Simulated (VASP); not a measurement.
Ni: single point with BLYP

Ni:

```
CELL_PARAMETERS angstrom
2.62338 0.00000 0.00000
-1.31169 2.27191 0.00000
0.00000 0.00000 4.31636
ATOMIC_POSITIONS crystal
Ni 0.33333 0.66667 0.25000
Ni 0.66667 0.33333 0.75000
```

This isn't the form of Ni at room conditions, which is fcc.

```json
{
  "Program": "VASP 6.6.1",
  "Task": "single point",
  "Functional": "BLYP",
  "Potentials or basis": "VASP PAW PBE potentials, release 64 (Ni)",
  "Cutoff": "520 eV",
  "k mesh": "16 × 16 × 9",
  "Occupations": "fermi-dirac, width 0.05 eV",
  "Spin": "collinear spin, ferromagnetic start",
  "Starting moments": "[0.657, 0.657] μB"
}
```

```yaml
Pressure: -14.0 GPa
Net_moment: 1.31 μB per cell
Site_moments: Ni +0.67 μB
Valence_electrons_inside_the_program's_atomic_spheres: Ni 9.11
```

Stress tensor (GPa, compression positive):
```
-14.05   0.00   0.00
  0.00 -14.05   0.00
  0.00   0.00 -13.88
```

Levels at points of the mesh, in eV from the Fermi level:
Spin up:
```tsv
k point	band 9	band 10	band 11	band 12	band 13	band 14
(0.00, 0.00, 0.00)	-1.44	-0.71	-0.71	0.15	4.48	21.64
(0.50, 0.00, 0.00)	-0.59	-0.55	1.08	2.54	8.42	8.61
```
Spin down:
| k point | band 6 | band 7 | band 8 | band 9 | band 10 | band 11 | band 12 | band 13 |
| --- | --- | --- | --- | --- | --- | --- | --- | --- |
| (0.00, 0.00, 0.00) | -1.08 | -1.08 | -0.78 | -0.78 | -0.01 | -0.01 | 0.12 | 4.89 |
| (0.50, 0.00, 0.00) | -1.34 | -1.05 | 0.12 | 0.12 | 0.22 | 1.51 | 2.92 | 8.53 |

Wall time 4.8 min on 1 thread of Intel Xeon 8259CL (shared host), peak memory 0.23 GiB.

Caveat: the cell stands under tension; the PAW data sets were made with another functional, which shifts forces and pressure a little.
